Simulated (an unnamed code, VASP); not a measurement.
Mg2AlGaC6N6 in VASP and in the unnamed code

```
CELL_PARAMETERS angstrom
0.00000 5.31152 5.31152
5.31152 0.00000 5.31152
5.31152 5.31152 0.00000
ATOMIC_POSITIONS crystal
Mg 0.25000 0.25000 0.25000
Mg 0.75000 0.75000 0.75000
Al 0.50000 0.50000 0.50000
Ga 0.00000 0.00000 0.00000
C 0.79580 0.20420 0.20420
C 0.20420 0.79580 0.20420
C 0.20420 0.20420 0.79580
C 0.20420 0.79580 0.79580
C 0.79580 0.20420 0.79580
C 0.79580 0.79580 0.20420
N 0.68604 0.31396 0.31396
N 0.31396 0.68604 0.31396
N 0.31396 0.31396 0.68604
N 0.31396 0.68604 0.68604
N 0.68604 0.31396 0.68604
N 0.68604 0.68604 0.31396
```

Alike in both runs: functional PBE; k mesh 6 × 6 × 6; occupations gaussian, width 0.02 eV; no spin polarisation.

The unnamed code relaxed the structure, and its values are those at the end. VASP's run is a single point on that final structure, the one shown.

|  | VASP | unnamed code |
| --- | --- | --- |
| version | VASP 6.6.1 | unnamed code |
| potentials or method | VASP PAW PBE potentials, release 64 (Mg_sv, Al, Ga_d, C, N) | scalar-relativistic, plane waves, PAW |
| plane-wave cutoff (eV) | 840 | 420 |
| valence electrons in the cell | 90 | 90 |

|  | VASP | unnamed code | unnamed code less VASP |
| --- | --- | --- | --- |
| gap on the k mesh at the Fermi level (eV) | 0.98 | 0.97 | -0.003 |
| least direct gap on the mesh (eV) | 1.03 | 1.02 | -0.004 |
| pressure (GPa) | 0.3 | 0.0 | -0.33 |
| rms of the force components (eV/Å) | 0.196 | 0.000 | -0.1962 |

One of these differences is far larger than is usual between the two programs; its cause wasn't traced.

Noted on VASP's run: the standard files for N, O and F lose accuracy on very short bonds.

Cost of the runs:

- unnamed code: 28 s of wall time on 1 thread of an AMD EPYC 9R45 (Zen 5), started by `dft run input.yaml --threads 1 --pin off --max-ram 2560MiB --backend cpu --events-out ev --progress --plain --runs-dir out`.

Each run was timed once on a shared host, so it is rough. The unnamed code's time covers its whole relaxation, of 4 steps. The unnamed code was a development build. These times show the scale of the cost.
